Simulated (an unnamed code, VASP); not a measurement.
## Hf3NbO: VASP beside the unnamed code

```
Hf Nb O
1.0
     2.78350    1.60705    4.58633
    -2.78350    1.60705    4.58633
     0.00000   -3.21411    4.58633
Hf Nb O
3 1 1
Direct
  0.50000 0.50000 0.00000
  0.00000 0.50000 0.50000
  0.50000 0.00000 0.50000
  0.50000 0.50000 0.50000
  0.00000 0.00000 0.00000
```

Alike in both runs: functional PBE; k mesh 6 × 6 × 6; occupations gaussian, width 0.1 eV; no spin polarisation.

The unnamed code relaxed the structure, and its values are those at the end. VASP's run is a single point on that final structure, the one shown.

|  | VASP | unnamed code |
| --- | --- | --- |
| version | VASP 6.6.1 | unnamed code |
| potentials or method | VASP PAW PBE potentials, release 64 (Hf_pv, Nb_sv, O) | scalar-relativistic, plane waves, PAW |
| plane-wave cutoff (eV) | 600 | 420 |
| valence electrons in the cell | 49 | 97 |

```tsv
	VASP	unnamed code	unnamed code less VASP
gap on the k mesh at the Fermi level (eV)	none	none	-
pressure (GPa)	-0.4	0.0	+0.43
```

A gap of «none» marks a metal or a gap that the smearing closes. The functional is the same, so the differences come from potentials, cutoffs and numerics. VASP's potentials hold 49 valence electrons a cell and the unnamed code's 97, so a difference there can come from the potentials and not from the codes.

Neither program's run includes spin-orbit coupling.

Run times:

|  | VASP | unnamed code |
| --- | --- | --- |
| wall time | not given | 112 s |
| run on | 1 core | 1 thread |
| processor | virtual AMD Turin | Intel Xeon at 2.7 GHz |
| launch command | `mpirun -np 1 vasp_std > vasp.out` | `dft run input.yaml --threads 1 --pin off --max-ram 2560MiB --backend cpu --events-out ev --progress --plain --runs-dir out` |

Each run was timed once on a shared host, so it is rough. The unnamed code's time covers its whole relaxation, of 10 steps. The unnamed code was a development build.
